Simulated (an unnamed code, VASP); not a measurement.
## InGa3Se2 in VASP and in the unnamed code

The input INCAR:

```
PREC = Accurate ; ENCUT = 520
EDIFF = 1E-7 ; ISMEAR = 0
SIGMA = 0.1 ; LREAL = False
LASPH = True ; NELM = 80
ALGO = Normal ; ISIF = 2
LWAVE = False ; LCHARG = True
GGA = PE ; LELF = True
LVHAR = True ; NBANDS = 41
```

The input KPOINTS:

```
Automatic mesh
0
Gamma
  3 3 4
```

File POSCAR:

```
InGa3Se2
1.0
    5.9468192300      0.0000000000      0.0000000000
   -2.9734096100      5.1500965200      0.0000000000
    0.0000000000      0.0000000000      4.1768647600
In Ga Se
1 3 2
Direct
    0.0000000000      0.0000000000      0.8888130200
    0.5000000000      0.5000000000      0.4595159900
    0.5000000000      0.0000000000      0.4595159900
    0.0000000000      0.5000000000      0.4595159900
    0.6666666700      0.3333333300      0.9631379800
    0.3333333300      0.6666666700      0.9631379800
```

Input for the unnamed code:

```yaml
crystal:
  lattice:
    - [5.94681923, 0.0, 0.0]
    - [-2.97340961, 5.15009652, 0.0]
    - [0.0, 0.0, 4.17686476]
  atoms:
    - { symbol: In, position: [0.0, 0.0, 0.88881302] }
    - { symbol: Ga, position: [0.5, 0.5, 0.45951599] }
    - { symbol: Ga, position: [0.5, 0.0, 0.45951599] }
    - { symbol: Ga, position: [0.0, 0.5, 0.45951599] }
    - { symbol: Se, position: [0.66666667, 0.33333333, 0.96313798] }
    - { symbol: Se, position: [0.33333333, 0.66666667, 0.96313798] }
basis:
  ecutwfc: 420
kpoints:
  mp_grid: { grid: [3, 3, 4] }
hamiltonian:
  xc: pbe
scf:
  occupations: { method: gaussian, width: 0.1 }
  lower_state_search: "off"
output:
  forces: true
  stress: true
  eigenvalues: true
```

Change from the starting cell: species swapped into the ErCo3Ge2 type (P6mm, No. 183).

Alike in both runs: task single point; functional PBE; k mesh 3 × 3 × 4; occupations gaussian, width 0.1 eV; no spin polarisation.

```csv
,VASP,unnamed code
version,VASP 6.6.1,unnamed code
potentials or method,"VASP PAW PBE potentials, release 64 (In_d, Ga_d, Se)","scalar-relativistic, plane waves, PAW"
plane-wave cutoff (eV),520,420
valence electrons in the cell,64,84
```

The unnamed code gave:

| Property | Result |
| --- | --- |
| gap on the k mesh at the Fermi level (eV) | none |
| pressure (GPa) | 7.9 |
| traceless stress, the component that is largest in VASP (GPa) | 1.79 |
| rms of the force components (eV/Å) | 0.044 |

Problem. Which values does VASP return?

Solution. gap on the k mesh at the Fermi level (eV): none; pressure (GPa): 8.0; traceless stress, the component that is largest in VASP (GPa): 1.85; rms of the force components (eV/Å): 0.043.

Atom by atom the forces differ by 0.001 eV/Å (rms over components). A gap of «none» marks a metal or a gap that the smearing closes. VASP's potentials hold 64 valence electrons a cell and the unnamed code's 84, so a difference there can come from the potentials and not from the codes.

The k mesh is coarse, so the values compare programs but aren't converged.

Run times:

- unnamed code: 5.2 s of wall time on 1 thread of an Intel Xeon Platinum 8488C (Sapphire Rapids), started by `dft run input.yaml --threads 1 --pin off --max-ram 2560MiB --backend cpu --events-out ev --progress --plain --runs-dir out`.

Each time is that of a single run on a shared host, so it is rough. A run may also have computed things that aren't shown. The unnamed code was a development build. These times show the scale of the cost.
